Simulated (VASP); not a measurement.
Here is a VASP 6.6.1 calculation.

Contents of POSCAR:

```
LaBeGe3
1.0
    3.0480230000      5.2793260000      0.0000000000
   -3.0480230000      5.2793260000      0.0000000000
    0.0000000000      0.0000000000      5.6689560000
La Be Ge
2 2 6
Direct
    0.3333000000      0.3334000000      0.7500000000
    0.6666000000      0.6667000000      0.2500000000
    0.0000000000      0.0000000000      0.0000000000
    0.0000000000      0.0000000000      0.5000000000
    0.1933500000      0.1933500000      0.2500000000
    0.8066500000      0.3867000000      0.7500000000
    0.6133000000      0.1933500000      0.2500000000
    0.8066500000      0.8066500000      0.7500000000
    0.1933500000      0.6133000000      0.2500000000
    0.3867000000      0.8066500000      0.7500000000
```

File INCAR.step1:

```
ALGO = Normal
EDIFF = 1E-4
ENCUT = 520
GGA = PE
ISMEAR = 0
KPAR = 2
LASPH = True
LCHARG = False
LREAL = False
LWAVE = True
NBANDS = 66
NELM = 100
PREC = Accurate
SIGMA = 0.0154
```

File INCAR.step2:

```
ALGO = Normal
EDIFF = 1E-6
ENCUT = 520
ISIF = 2
ISMEAR = 0
ISTART = 1
KPAR = 2
LASPH = True
LCHARG = False
LMIXTAU = True
LREAL = False
LWAVE = False
METAGGA = R2SCAN
NBANDS = 66
NELM = 100
PREC = Accurate
SIGMA = 0.0154
```

File KPOINTS:

```
k-points
0
Gamma
  7 7 6
```

Potentials or basis: VASP PAW PBE potentials, release 64 (La, Be, Ge_d).

Command:

```bash
$ cat potpaw_PBE.64/La/POTCAR potpaw_PBE.64/Be/POTCAR potpaw_PBE.64/Ge_d/POTCAR > POTCAR
$ cp INCAR.step1 INCAR
$ mpirun -np 2 vasp_std > vasp.out
$ cp INCAR.step2 INCAR
$ mpirun -np 2 vasp_std > vasp.out
```

Q: Predict the largest force.

A: 0.384 eV/Å.

Q: What does it give for the pressure?

A: 6.1 GPa.

Forces on the atoms (eV/Å):
```
La   0.002 -0.001  0.000
La   0.002  0.001  0.000
Be   0.000  0.000  0.000
Be   0.000  0.000  0.000
Ge  -0.001 -0.384  0.000
Ge   0.333 -0.192  0.000
Ge   0.333  0.192  0.000
Ge  -0.001  0.384  0.000
Ge  -0.334  0.191  0.000
Ge  -0.334 -0.191  0.000
```

Caveat: the cell stands under pressure; the PAW data sets were made with another functional, which shifts forces and pressure a little.

Time and hardware: the r2SCAN single point behind this (10 atoms in its input) took 19 min of wall time on 2 MPI ranks of AMD EPYC 9R45 (Zen 5). The host was shared with other jobs, which can slow a run.
